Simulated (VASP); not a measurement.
# S (Fm-3m) in VASP: electric field gradients with PBE

Aim: the electric field gradients of S with PBE.

Program: VASP 6.6.1. These are calculated values, not measurements. Logs are shortened: lines on timing, memory, paths and dates and some standing lists are left out, and cuts for length are marked.

## 1. The cell of the first run

Symmetry: Fm-3m, No. 225, cubic system. The conventional cell has a = 3.920 Å, b = 3.920 Å, c = 3.920 Å, α = 90.00°, β = 90.00°, γ = 90.00°. S (site symmetry m-3m) has 12 S at 2.77 Å within 3.7 Å.

This isn't the form of S at room conditions, which is orthorhombic, of S8 rings.

## 2. Electric field gradients, PBE (15.06 Å³/atom)

Contents of INCAR:

```
SYSTEM = S
  ALGO = Normal
  EDIFF = 1E-8
  ENCUT = 400
  GGA = PE
  GGA_COMPAT = .FALSE.
  ISIF = 2
  ISMEAR = -1
  LASPH = .TRUE.
  LCHARG = .FALSE.
  LEFG = .TRUE.
  LREAL = .FALSE.
  LWAVE = .FALSE.
  NBANDS = 9
  NELM = 120
  PREC = Accurate
  SIGMA = 0.03
```

Contents of KPOINTS:

```
k-points
0
G
  16 16 16
  0 0 0
```

Contents of POSCAR:

```
S
1.0
    0.0000000000      1.9601560697      1.9601560697
    1.9601560697      0.0000000000      1.9601560697
    1.9601560697      1.9601560697      0.0000000000
S
1
Direct
    0.0000000000      0.0000000000      0.0000000000
```

Potentials or basis: VASP PAW PBE potentials, release 64 (S).

The run is started by

```
$ cat potpaw_PBE.64/S/POTCAR > POTCAR
$ mpirun -np 1 vasp_std > vasp.out
```

OUTCAR:

```text
SYSTEM = S
   EDIFF = 1E-8
   ENCUT = 400
   GGA = PE
   ISIF = 2
   ISMEAR = -1
   LASPH = .TRUE.
   LREAL = .FALSE.
   NELM = 120
   PREC = Accurate

 ion  position               nearest neighbor table
   1  0.000  0.000  0.000-

  LATTYP: Found a face centered cubic cell.
 ALAT       =     3.9203121394

  Lattice vectors:

 A1 = (   0.0000000000,   1.9601560697,   1.9601560697)
 A2 = (   1.9601560697,   0.0000000000,   1.9601560697)
 A3 = (   1.9601560697,   1.9601560697,   0.0000000000)

Analysis of symmetry for initial positions (statically):
=====================================================================
 Subroutine PRICEL returns:
 Original cell was already a primitive cell.

 Routine SETGRP: Setting up the symmetry group for a
 face centered cubic supercell.

 Subroutine GETGRP returns: Found 48 space group operations
 (whereof 48 operations were pure point group operations)
 out of a pool of 48 trial point group operations.

The static configuration has the point symmetry O_h .

Analysis of symmetry for dynamics (positions and initial velocities):
=====================================================================
 Subroutine PRICEL returns:
 Original cell was already a primitive cell.

 Routine SETGRP: Setting up the symmetry group for a
 face centered cubic supercell.

 Subroutine GETGRP returns: Found 48 space group operations
 (whereof 48 operations were pure point group operations)
 out of a pool of 48 trial point group operations.

The dynamic configuration has the point symmetry O_h .

 Subroutine INISYM returns: Found 48 space group operations
 (whereof 48 operations are pure point group operations),
 and found     1 'primitive' translations

----------------------------------------------------------------------------------------

                                     Primitive cell

  volume of cell :      15.0627

  direct lattice vectors                    reciprocal lattice vectors
     0.000000000  1.960156070  1.960156070    -0.255081729  0.255081729  0.255081729
     1.960156070  0.000000000  1.960156070     0.255081729 -0.255081729  0.255081729
     1.960156070  1.960156070  0.000000000     0.255081729  0.255081729 -0.255081729

[... 111 lines left out ...]
   LRPA    =     F    only Hartree local field effects (RPA)
 non-spin polarized calculation
  energy-cutoff  :      400.00
  volume of cell :       15.06
 maximum number of plane-waves:       290
   NGX =  9   NGY =  9   NGZ =  9

 number of electron       6.0000000 magnetization

 Free energy of the ion-electron system (eV)
  ---------------------------------------------------
  ext. energy  EPLUGINS =         0.00000000
  ---------------------------------------------------
  free energy    TOTEN  =        -2.82570528 eV

  energy without entropy =       -2.82404019  energy(sigma->0) =       -2.82487274

 E-fermi :   8.2144     XC(G=0): -11.4174

 val. band max:        8.2121337341   @ k =  -0.3750   0.3125   0.0625
 cond. band min:       8.2370908315   @ k =  -0.3750   0.1250   0.0000
 fundamental gap:      0.0249570973
 Fermi energy:         8.2143957701

 k-point     1 :       0.0000    0.0000    0.0000
  band No.  band energies     occupation
      1      -9.0430      2.00000
      2      11.6549      0.00000
      3      11.6549      0.00000
      4      11.6549      0.00000
      5      20.3210      0.00000
      6      20.3210      0.00000
      7      20.3210      0.00000
      8      23.3726      0.00000
      9      25.8844      0.00000
[... 265 lines left out ...]
 k-point    24 :      -0.0625    0.0625    0.0000
  band No.  band energies     occupation
      1      -8.7838      2.00000
      2      10.4714      0.00000
      3      11.0539      0.00000
      4      11.6304      0.00000
      5      19.8968      0.00000
      6      20.5903      0.00000
      7      20.9524      0.00000
      8      24.0508      0.00000
      9      24.7281      0.00000

 [... further k-points ...]
[... 5 lines left out ...]
  --------------------------------------------------------------------------------------
  -------------------------------------------------------------------------------------
  Total        0.4263339      0.4263339      0.4263339     -0.0000000      0.0000000     -0.0000000
  in kB       45.3480408     45.3480408     45.3480408     -0.0000000      0.0000000     -0.0000000
  external PRESSURE =      45.3480408 kB  Pullay stress =       0.0000000 kB

 VOLUME and BASIS-vectors are now :
 -----------------------------------------------------------------------------
  energy-cutoff  :      400.00
  volume of cell :       15.06
      direct lattice vectors                 reciprocal lattice vectors
     0.000000000  1.960156070  1.960156070    -0.255081729  0.255081729  0.255081729
     1.960156070  0.000000000  1.960156070     0.255081729 -0.255081729  0.255081729
     1.960156070  1.960156070  0.000000000     0.255081729  0.255081729 -0.255081729

 POSITION                                       TOTAL-FORCE (eV/Angst)
 -----------------------------------------------------------------------------------
      0.00000      0.00000      0.00000         0.000000      0.000000      0.000000
 -----------------------------------------------------------------------------------
    total drift:                               -0.000000      0.000000     -0.000000

  FREE ENERGIE OF THE ION-ELECTRON SYSTEM (eV)
  ---------------------------------------------------
  free  energy   TOTEN  =        -2.8257052811 eV

  energy  without entropy=       -2.8240401892  energy(sigma->0) =       -2.82487274

 Electric field gradients (V/A^2)
---------------------------------------------------------------------
 ion       V_xx      V_yy      V_zz      V_xy      V_xz      V_yz
---------------------------------------------------------------------
   1       0.000    -0.000    -0.000    -0.000    -0.000    -0.000
---------------------------------------------------------------------

 Electric field gradients after diagonalization (V/A^2)
 (convention: |V_zz| > |V_xx| > |V_yy|)
----------------------------------------------------------------------
 ion       V_xx      V_yy      V_zz     asymmetry (V_yy - V_xx)/ V_zz
----------------------------------------------------------------------
   1       0.000     0.000    -0.001       0.000
----------------------------------------------------------------------

           NMR quadrupolar parameters

 Cq : quadrupolar parameter    Cq=e*Q*V_zz/h
 eta: asymmetry parameters     (V_yy - V_xx)/ V_zz
 Q  : nuclear electric quadrupole moment in mb (millibarn)
----------------------------------------------------------------------
 ion       Cq(MHz)       eta       Q (mb)
----------------------------------------------------------------------
   1      -0.000       0.000       1.000
----------------------------------------------------------------------
```

OSZICAR:

```text
N       E                     dE             d eps       ncg     rms          rms(c)
DAV:   1     0.558476857804E+01    0.55848E+01   -0.25297E+03  2708   0.450E+02
DAV:   2    -0.266574833689E+01   -0.82505E+01   -0.78882E+01  3896   0.664E+01
DAV:   3    -0.282700692015E+01   -0.16126E+00   -0.16092E+00  3003   0.789E+00
DAV:   4    -0.282740866080E+01   -0.40174E-03   -0.40170E-03  3697   0.464E-01
DAV:   5    -0.282740925749E+01   -0.59670E-06   -0.59642E-06  3033   0.141E-02    0.861E+00
DAV:   6    -0.282573833029E+01    0.16709E-02   -0.30011E-03  2822   0.307E-01    0.515E+00
DAV:   7    -0.282575081562E+01   -0.12485E-04   -0.47393E-03  2789   0.404E-01    0.120E-01
DAV:   8    -0.282570412935E+01    0.46686E-04   -0.22831E-04  2886   0.838E-02    0.165E-02
DAV:   9    -0.282570511573E+01   -0.98638E-06   -0.22776E-06  3271   0.112E-02    0.464E-03
DAV:  10    -0.282570519172E+01   -0.75990E-07   -0.30084E-07  3032   0.417E-03    0.203E-03
DAV:  11    -0.282570528362E+01   -0.91906E-07   -0.33354E-08  3174   0.137E-03    0.398E-04
DAV:  12    -0.282570528114E+01    0.24870E-08   -0.36614E-10  1538   0.162E-04
   1 F= -.28257053E+01 E0= -.28248727E+01  d E =-.166509E-02
```

stdout:

```text
POSCAR found type information on POSCAR S
 POSCAR found :  1 types and       1 ions
 scaLAPACK will be used
 LDA part: xc-table for (Slater+PW92), standard interpolation
 POSCAR, INCAR and KPOINTS ok, starting setup
 FFT: planning ... GRIDC
 FFT: planning ... GRID_SOFT
 FFT: planning ... GRID
 WAVECAR not read
 entering main loop
ion   1
```

Run time: 6 s. Hardware: 1 thread of AMD EPYC 9R45 (Zen 5), shared host; peak memory 0.09 GiB.

Results:

```
Free energy                             : -2.8257 eV
Pressure                                : 4.5 GPa
Band gap on the k mesh                  : zero (bands 3 and 4 overlap by 6.22 eV)
Largest electric field gradient by atom : under 0.05 V/Å² on every atom
```

Caveat: the cell stands under pressure.

The gap in the log of VASP goes by the Fermi energy; the results here count the filled bands.